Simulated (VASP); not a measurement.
# HfB (Fm-3m) in VASP: a series of runs

Runs on HfB. Level: PBE. Tasks: single point, relaxation of cell and atoms.

All numbers are computed with VASP 6.6.1; they aren't measurements. Logs are shortened: lines on timing, memory, paths and dates and some standing lists are left out, and cuts for length are marked.

## (1) The cell of the first run

The structure is cubic, space group Fm-3m (No. 225). The conventional cell has a = 4.836 Å, b = 4.836 Å, c = 4.836 Å, α = 90.00°, β = 90.00°, γ = 90.00°. Within 3.2 Å of Hf (site symmetry m-3m) lie 6 B at 2.42 Å. B (site symmetry m-3m) has 6 Hf at 2.42 Å within 3.2 Å.

## (2) Single point, PBE

Contents of INCAR:

```
SYSTEM = HfB
ALGO = Normal
EDIFF = 1E-6
ENCUT = 520
GGA = PE
ISIF = 2
ISMEAR = -1
LASPH = .True.
LCHARG = .False.
LREAL = .False.
LWAVE = .False.
NBANDS = 14
NELM = 80
PREC = Accurate
SIGMA = 0.15
```

Contents of KPOINTS:

```
k-points
0
Gamma
  16 16 16
  0 0 0
```

Contents of POSCAR:

```
HfB
1.0
    0.0000000000      2.4180949836      2.4180949836
    2.4180949836      0.0000000000      2.4180949836
    2.4180949836      2.4180949836      0.0000000000
Hf B
1 1
Direct
    0.5000000000      0.5000000000      0.5000000000
    0.0000000000      0.0000000000      0.0000000000
```

Potentials or basis: VASP PAW PBE potentials, release 64 (Hf_pv, B).

Launch:

```sh
$ cat potpaw_PBE.64/Hf_pv/POTCAR potpaw_PBE.64/B/POTCAR > POTCAR
$ mpirun -np 1 vasp_std > vasp.out
```

OUTCAR:

```text
SYSTEM = HfB
   EDIFF = 1E-6
   ENCUT = 520
   GGA = PE
   ISIF = 2
   ISMEAR = -1
   LASPH = .True.
   LREAL = .False.
   NELM = 80
   PREC = Accurate

 ion  position               nearest neighbor table
   1  0.500  0.500  0.500-   2 2.42   2 2.42   2 2.42   2 2.42   2 2.42   2 2.42
   2  0.000  0.000  0.000-   1 2.42   1 2.42   1 2.42   1 2.42   1 2.42   1 2.42

  LATTYP: Found a face centered cubic cell.
 ALAT       =     4.8361899672

  Lattice vectors:

 A1 = (   0.0000000000,   2.4180949836,   2.4180949836)
 A2 = (   2.4180949836,   0.0000000000,   2.4180949836)
 A3 = (   2.4180949836,   2.4180949836,   0.0000000000)

Analysis of symmetry for initial positions (statically):
=====================================================================
 Subroutine PRICEL returns:
 Original cell was already a primitive cell.

 Routine SETGRP: Setting up the symmetry group for a
 face centered cubic supercell.

 Subroutine GETGRP returns: Found 48 space group operations
 (whereof 48 operations were pure point group operations)
 out of a pool of 48 trial point group operations.

The static configuration has the point symmetry O_h .

Analysis of symmetry for dynamics (positions and initial velocities):
=====================================================================
 Subroutine PRICEL returns:
 Original cell was already a primitive cell.

 Routine SETGRP: Setting up the symmetry group for a
 face centered cubic supercell.

 Subroutine GETGRP returns: Found 48 space group operations
 (whereof 48 operations were pure point group operations)
 out of a pool of 48 trial point group operations.

The dynamic configuration has the point symmetry O_h .

 Subroutine INISYM returns: Found 48 space group operations
 (whereof 48 operations are pure point group operations),
 and found     1 'primitive' translations

----------------------------------------------------------------------------------------

                                     Primitive cell

  volume of cell :      28.2781

  direct lattice vectors                    reciprocal lattice vectors
     0.000000000  2.418094984  2.418094984    -0.206774342  0.206774342  0.206774342
     2.418094984  0.000000000  2.418094984     0.206774342 -0.206774342  0.206774342
     2.418094984  2.418094984  0.000000000     0.206774342  0.206774342 -0.206774342

  length of vectors
     3.419702721  3.419702721  3.419702721     0.358143667  0.358143667  0.358143667

  position of ions in fractional coordinates (direct lattice)
     0.500000000  0.500000000  0.500000000
     0.000000000  0.000000000  0.000000000

  ion indices of the primitive-cell ions
   primitive index   ion index
                 1           1
                 2           2

----------------------------------------------------------------------------------------

 KPOINTS: k-points

Automatic generation of k-mesh.
 Grid dimensions read from file:
 generate k-points for:   16   16   16

 Generating k-lattice:

  Cartesian coordinates                     Fractional coordinates (reciprocal lattice)
    -0.012923396  0.012923396  0.012923396     0.062500000  0.000000000  0.000000000
     0.012923396 -0.012923396  0.012923396     0.000000000  0.062500000  0.000000000
     0.012923396  0.012923396 -0.012923396     0.000000000  0.000000000  0.062500000

  Length of vectors
     0.022383979  0.022383979  0.022383979

  Shift w.r.t. Gamma in fractional coordinates (k-lattice)
     0.000000000  0.000000000  0.000000000

 Subroutine IBZKPT returns following result:
 ===========================================

 Found    145 irreducible k-points:

 Following reciprocal coordinates:
            Coordinates               Weight
  0.000000  0.000000  0.000000      1.000000
  0.062500  0.000000  0.000000      8.000000
  0.125000  0.000000  0.000000      8.000000
  0.187500  0.000000  0.000000      8.000000
  0.250000  0.000000  0.000000      8.000000
  0.312500  0.000000  0.000000      8.000000
[... 16 lines left out ...]
 -0.125000  0.062500  0.000000     24.000000
 -0.062500  0.062500  0.000000     12.000000
 [... further k-points ...]
   k-points           NKPTS =    145   k-points in BZ     NKDIM =    145   number of bands    NBANDS=     14
   number of dos      NEDOS =    301   number of ions     NIONS =      2
   total plane-waves  NPLWV =  21952
   dimension x,y,z NGX =    28 NGY =   28 NGZ =   28
   dimension x,y,z NGXF=    56 NGYF=   56 NGZF=   56
   ions per type =               1   1
   NGX,Y,Z   is equivalent  to a cutoff of  13.61, 13.61, 13.61 a.u.
   NGXF,Y,Z  is equivalent  to a cutoff of  27.22, 27.22, 27.22 a.u.
 SYSTEM =  HfB
   PREC   = accura    normal or accurate (medium, high low for compatibility)
   ISTART =      0    job   : 0-new  1-cont  2-samecut
   ICHARG =      2    charge: 1-file 2-atom 10-const
   ISPIN  =      1    spin polarized calculation?
   LNONCOLLINEAR =      F non collinear calculations
   LSORBIT =      F    spin-orbit coupling
   LASPH  =      T    aspherical Exc in radial PAW
   ENCUT  =  520.0 eV  38.22 Ry    6.18 a.u.   6.36  6.36  6.36*2*pi/ulx,y,z
   NELM   =     80;   NELMIN=  2; NELMDL= -5     # of ELM steps
   EDIFF  = 0.1E-05   stopping-criterion for ELM
   LREAL  =      F    real-space projection
   EDIFFG = 0.1E-04   stopping-criterion for IOM
   NSW    =      0    number of steps for IOM
   IBRION =     -1    ionic relax: 0-MD 1-quasi-New 2-CG
   NFREE  =      0    steps in history (QN), initial steepest desc. (CG)
   ISIF   =      2    stress and relaxation
   ISYM   =      2    0-nonsym 1-usesym 2-fastsym
   POTIM  = 0.5000    time-step for ionic-motion
   TEBEG  =    0.0;   TEEND  =   0.0 temperature during run
   PSTRESS=    0.0 pullay stress
   NELECT =      13.0000    total number of electrons
   NUPDOWN=      -1.0000    fix difference up-down
   EMIN   =  10.00;   EMAX   =-10.00  energy-range for DOS
   EFERMI =   0.00;   METHOD = LEGACY
   ISMEAR =    -1;   SIGMA  =   0.15  broadening in eV -4-tet -1-fermi 0-gaus
   EFERMI_NEDOS =   21; number of points for ismear=-14 and -15
   IALGO  =     38    algorithm
   IMIX   =      4    mixing-type and parameters
     AMIX     =   0.40;   BMIX     =  1.00
     AMIX_MAG =   1.60;   BMIX_MAG =  1.00
  volume/ion in A,a.u.               =      14.14        95.41
  Fermi-wavevector in a.u.,A,eV,Ry     =   1.263492  2.387654 21.720514  1.596413
  Thomas-Fermi vector in A             =   2.396846
   LORBIT       =      0    0 simple, 1 ext, 2 COOP (PROOUT), +10 PAW based schemes
   GGA     = PE    functional components
   LHFCALC =     F    Hartree Fock is set to
   AEXX    =    0.0000 exact exchange contribution
   IVDW    =     0    specifies the selected vdW correction
   LEPSILON=     F    determine dielectric tensor
   LRPA    =     F    only Hartree local field effects (RPA)
 non-spin polarized calculation
  energy-cutoff  :      520.00
  volume of cell :       28.28
 maximum number of plane-waves:       778
 NGX is ok and might be reduce to    28

 number of electron      13.0000001 magnetization

 Free energy of the ion-electron system (eV)
  ---------------------------------------------------
  ext. energy  EPLUGINS =         0.00000000
  ---------------------------------------------------
  free energy    TOTEN  =       -17.50379600 eV

  energy without entropy =      -17.41757364  energy(sigma->0) =      -17.46068482

 E-fermi :   4.3272     XC(G=0): -11.6614

 val. band max:        4.3161888837   @ k =   0.2500   0.0000   0.0000
 cond. band min:       4.3664878200   @ k =   0.3750   0.1875   0.0625
 fundamental gap:      0.0502989364
 Fermi energy:         4.3271968096

 k-point     1 :       0.0000    0.0000    0.0000
  band No.  band energies     occupation
      1     -24.7449      2.00000
      2     -24.7449      2.00000
      3     -24.7449      2.00000
      4      -4.8370      2.00000
      5       6.3269      0.00000
      6       6.3269      0.00000
      7       6.3269      0.00000
      8       7.8499      0.00000
      9       7.8499      0.00000
     10       7.8499      0.00000
     11       7.9884      0.00000
     12       7.9884      0.00000
     13      15.2662      0.00000
     14      15.4269      0.00000

 k-point     2 :       0.0625    0.0000    0.0000
  band No.  band energies     occupation
      1     -24.7623      2.00000
      2     -24.7468      2.00000
      3     -24.7468      2.00000
      4      -4.7415      2.00000
      5       5.9441      0.00004
      6       6.2507      0.00001
      7       6.2507      0.00001
      8       7.0762      0.00000
      9       7.0762      0.00000
     10       8.0460      0.00000
     11       9.0320      0.00000
     12       9.0320      0.00000
     13      15.4108      0.00000
     14      15.6726      0.00000

 k-point     3 :       0.1250    0.0000    0.0000
  band No.  band energies     occupation
      1     -24.8114      2.00000
      2     -24.7522      2.00000
      3     -24.7522      2.00000
      4      -4.4606      2.00000
      5       5.1455      0.00851
      6       5.6873      0.00023
      7       5.6873      0.00023
      8       6.9857      0.00000
      9       6.9857      0.00000
     10       8.3430      0.00000
     11      10.2588      0.00000
     12      10.2588      0.00000
     13      15.7855      0.00000
     14      16.3520      0.00000
[... 324 lines left out ...]
 k-point    23 :      -0.1250    0.0625    0.0000
  band No.  band energies     occupation
      1     -24.8399      2.00000
      2     -24.7689      2.00000
      3     -24.7504      2.00000
      4      -4.2487      2.00000
      5       4.7940      0.08524
      6       5.2055      0.00571
      7       5.2677      0.00378
      8       6.7498      0.00000
      9       7.6181      0.00000
     10       8.6878      0.00000
     11      10.1109      0.00000
     12      11.4231      0.00000
     13      16.0477      0.00000
     14      16.8254      0.00000

 k-point    24 :      -0.0625    0.0625    0.0000
  band No.  band energies     occupation
      1     -24.7862      2.00000
      2     -24.7570      2.00000
      3     -24.7466      2.00000
      4      -4.5845      2.00000
      5       5.6429      0.00031
      6       5.6835      0.00024
      7       6.0766      0.00002
      8       6.4718      0.00000
      9       7.4218      0.00000
     10       8.4016      0.00000
     11       9.1865      0.00000
     12      10.1654      0.00000
     13      15.6405      0.00000
     14      16.0622      0.00000

 [... further k-points ...]

------------------------ aborting loop because EDIFF is reached ----------------------------------------

  FORCE on cell =-STRESS in cart. coord.  units (eV):
  Direction    XX          YY          ZZ          XY          YZ          ZX
  --------------------------------------------------------------------------------------
  -------------------------------------------------------------------------------------
  Total        0.0068886      0.0068886      0.0068886      0.0000000      0.0000000     -0.0000000
  in kB        0.3902945      0.3902945      0.3902945      0.0000000      0.0000000     -0.0000000
  external PRESSURE =       0.3902945 kB  Pullay stress =       0.0000000 kB

 VOLUME and BASIS-vectors are now :
 -----------------------------------------------------------------------------
  energy-cutoff  :      520.00
  volume of cell :       28.28
      direct lattice vectors                 reciprocal lattice vectors
     0.000000000  2.418094984  2.418094984    -0.206774342  0.206774342  0.206774342
     2.418094984  0.000000000  2.418094984     0.206774342 -0.206774342  0.206774342
     2.418094984  2.418094984  0.000000000     0.206774342  0.206774342 -0.206774342

 POSITION                                       TOTAL-FORCE (eV/Angst)
 -----------------------------------------------------------------------------------
      2.41809      2.41809      2.41809         0.000000     -0.000000      0.000000
      0.00000      0.00000      0.00000        -0.000000      0.000000     -0.000000
 -----------------------------------------------------------------------------------
    total drift:                                0.000000      0.000000      0.000000

  FREE ENERGIE OF THE ION-ELECTRON SYSTEM (eV)
  ---------------------------------------------------
  free  energy   TOTEN  =       -17.5037960032 eV

  energy  without entropy=      -17.4175736400  energy(sigma->0) =      -17.46068482
```

Run time: 42 s. Hardware: 1 thread of AMD EPYC 7R13 (Zen 3), shared host; peak memory 0.17 GiB.

Results:

```
Free energy            : -17.5038 eV
Pressure               : 0.0 GPa
Band gap on the k mesh : zero (an odd number of electrons rules out a gap without spin polarisation)
```

Caveat: spin-orbit coupling is left out, which moves the levels of the heavy elements; an odd number of electrons without spin polarisation forces a metal; a magnetic or distorted state may lie lower.

## (3) Relaxation of cell and atoms, PBE

Contents of INCAR:

```
PREC = Accurate ; ENCUT = 600
EDIFF = 1E-6 ; ISMEAR = -1
SIGMA = 0.15 ; LREAL = False
LASPH = True ; NELM = 60
ALGO = Normal ; ISIF = 3
LWAVE = False ; LCHARG = False
GGA = PE ; IBRION = 2
NSW = 80 ; EDIFFG = -0.001
```

Contents of KPOINTS:

```
regular mesh
0
Gamma
  16 16 16
```

Contents of POSCAR:

```
HfB
1.0
    0.0000000000      2.4168983057      2.4168983057
    2.4168983057      0.0000000000      2.4168983057
    2.4168983057      2.4168983057      0.0000000000
Hf B
1 1
Direct
    0.5000000000      0.5000000000      0.5000000000
    0.0000000000      0.0000000000      0.0000000000
```

Potentials or basis: VASP PAW PBE potentials, release 64 (Hf_pv, B).

Launch:

```sh
$ cat potpaw_PBE.64/Hf_pv/POTCAR potpaw_PBE.64/B/POTCAR > POTCAR
$ mpirun -np 1 vasp_std > vasp.out
```

Run time: 1.7 min. Hardware: 1 thread of AMD EPYC 7R13 (Zen 3), shared host; peak memory 0.17 GiB.

It converged, with:

```yaml
Free_energy: -17.5048 eV
Relaxed_volume: 14.15 Å³/atom
Relaxed_cell: a = 3.420 Å, b = 3.420 Å, c = 3.420 Å, α = 60.00°, β = 60.00°, γ = 60.00°
Space_group_after_relaxing_to_0.1_Å: Fm-3m (No. 225)
Energy_gained_by_relaxing: 0.0 meV/atom
Ionic_steps: 9
Pressure_after_relaxing: 0.0 GPa
Band_gap_on_the_k_mesh: zero (an odd number of electrons rules out a gap without spin polarisation)
```

Final structure:
```
Hf B
1.0
     0.00000    2.41857    2.41857
     2.41857    0.00000    2.41857
     2.41857    2.41857    0.00000
Hf B
1 1
Direct
  0.50000 0.50000 0.50000
  0.00000 0.00000 0.00000
```

Levels at points of the mesh, in eV from the Fermi level:
```csv
k point,band 4,band 5,band 6,band 7,band 8,band 9,band 10
"(0.00, 0.00, 0.00)",-9.16,2.00,2.00,2.00,3.52,3.52,3.52
"(0.50, 0.00, 0.00)",-4.65,-4.53,-1.19,-1.19,5.59,5.59,6.41
"(0.50, 0.50, 0.00)",-6.41,-1.30,-0.82,1.89,1.89,5.33,6.71
```

Caveat: spin-orbit coupling is left out, which moves the levels of the heavy elements; an odd number of electrons without spin polarisation forces a metal; a magnetic or distorted state may lie lower.

The gap in the log of VASP goes by the Fermi energy; the results here count the filled bands.